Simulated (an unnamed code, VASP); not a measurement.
## SrO: VASP beside the unnamed code

```
CELL_PARAMETERS angstrom
0.00000 2.51954 2.51954
2.51954 0.00000 2.51954
2.51954 2.51954 0.00000
ATOMIC_POSITIONS crystal
Sr 0.50000 0.50000 0.50000
O 0.00000 0.00000 0.00000
```

Alike in both runs: task single point; functional LDA; k mesh 8 × 8 × 8; no spin polarisation.

```csv
,VASP,unnamed code
version,VASP 6.6.1,unnamed code
potentials or method,"VASP PAW LDA potentials, release 64 (Sr_sv, O)","PAW with the unnamed code's default frozen-core files, scalar-relativistic"
plane-wave cutoff (eV),600,420
occupations,"gaussian, width 0.01 eV",fixed
valence electrons in the cell,16,16
```

VASP gave:

```
gap on the k mesh at the Fermi level (eV) : 3.05
pressure (GPa)                            : 2.4
```

Task: What did the unnamed code give for the same quantities?

Result: gap on the k mesh at the Fermi level (eV): 3.11; pressure (GPa): 1.6.

LDA's correlation is that of Perdew and Zunger in VASP and of Perdew and Wang (1992) in the unnamed code.

Run times:

|  | VASP | unnamed code |
| --- | --- | --- |
| wall time | not given | 1.2 s |
| run on | 1 core | 1 thread |
| processor | Intel Xeon Platinum 8259CL (Skylake/Cascade Lake) | Arm Neoverse V1 |
| launch command | `mpirun -np 1 vasp_std > vasp.out` | `dft run input.yaml --threads 1 --pin off --max-ram 3072MiB --backend cpu --events-out ev --progress --plain --runs-dir out` |

Each time is that of a single run on a shared host, so it is rough. A time includes anything else that the run computed. The unnamed code was a development build. These times show the scale of the cost.
